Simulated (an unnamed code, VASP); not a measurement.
**AlN in VASP and in the unnamed code**

The input INCAR:

```
SYSTEM = AlN
ALGO = Normal
EDIFF = 1E-6
ENCUT = 600
GGA = PE
GGA_COMPAT = .False.
ISIF = 2
ISMEAR = 0
LASPH = .True.
LCHARG = .False.
LREAL = .False.
LWAVE = .False.
NBANDS = 11
NELM = 120
PREC = Accurate
SIGMA = 0.05
```

File KPOINTS:

```
k-points
0
Gamma
  10 10 10
  0 0 0
```

The input POSCAR:

```
AlN
1.0
    0.0000000000      1.9232634858      2.8848952287
    1.9232634858      0.0000000000      2.8848952287
    1.9232634858      1.9232634858      0.0000000000
Al N
1 1
Direct
    0.0000000000      0.0000000000      0.0000000000
    0.7500000000      0.7500000000      0.7500000000
```

Input for the unnamed code:

```yaml
crystal:
  lattice:
    - [0.0, 1.9232634825, 2.8848952237]
    - [1.9232634825, 0.0, 2.8848952237]
    - [1.9232634825, 1.9232634825, 0.0]
  atoms:
    - { symbol: Al, position: [0.0, 0.0, 0.0] }
    - { symbol: "N", position: [0.75, 0.75, 0.75] }
basis:
  ecutwfc: 420
  xc_grid: 2
kpoints:
  mp_grid: { grid: [10, 10, 10] }
hamiltonian:
  xc: pbe
scf:
  occupations: { method: gaussian, width: 0.05 }
output:
  forces: true
  eigenvalues: true
  stress: true
```

Alike in both runs: task single point; functional PBE; k mesh 10 × 10 × 10; occupations gaussian, width 0.05 eV; no spin polarisation.

|  | VASP | unnamed code |
| --- | --- | --- |
| version | VASP 6.6.1 | unnamed code |
| potentials or method | VASP PAW PBE potentials, release 64 (Al, N) | scalar-relativistic, plane waves, PAW |
| plane-wave cutoff (eV) | 600 | 420 |
| valence electrons in the cell | 8 | 8 |

VASP gave:

| Quantity | Value |
| --- | --- |
| gap on the k mesh at the Fermi level (eV) | none |
| pressure (GPa) | -4.1 |
| traceless stress, the component that is largest in VASP (GPa) | -86.00 |

Problem. Which values does the unnamed code return?

Solution. gap on the k mesh at the Fermi level (eV): none; pressure (GPa): -3.8; traceless stress, the component that is largest in VASP (GPa): -85.88.

A gap of «none» marks a metal or a gap that the smearing closes. With one functional, cell and mesh, what is left measures potentials, basis and numerics.

Time and hardware:

|  | VASP | unnamed code |
| --- | --- | --- |
| wall time | not given | 3 s |
| run on | 1 core | 1 thread |
| processor | Intel Xeon 8259CL | Arm Neoverse N1 |
| launch command | `mpirun -np 1 vasp_std > vasp.out` | `dft run input.yaml --threads 1 --pin off --max-ram 2560MiB --backend cpu --events-out ev --progress --plain --runs-dir out` |

Each time is that of a single run on a host shared with other jobs, which can slow it. A run may also have computed things that aren't shown. The unnamed code was a development build.
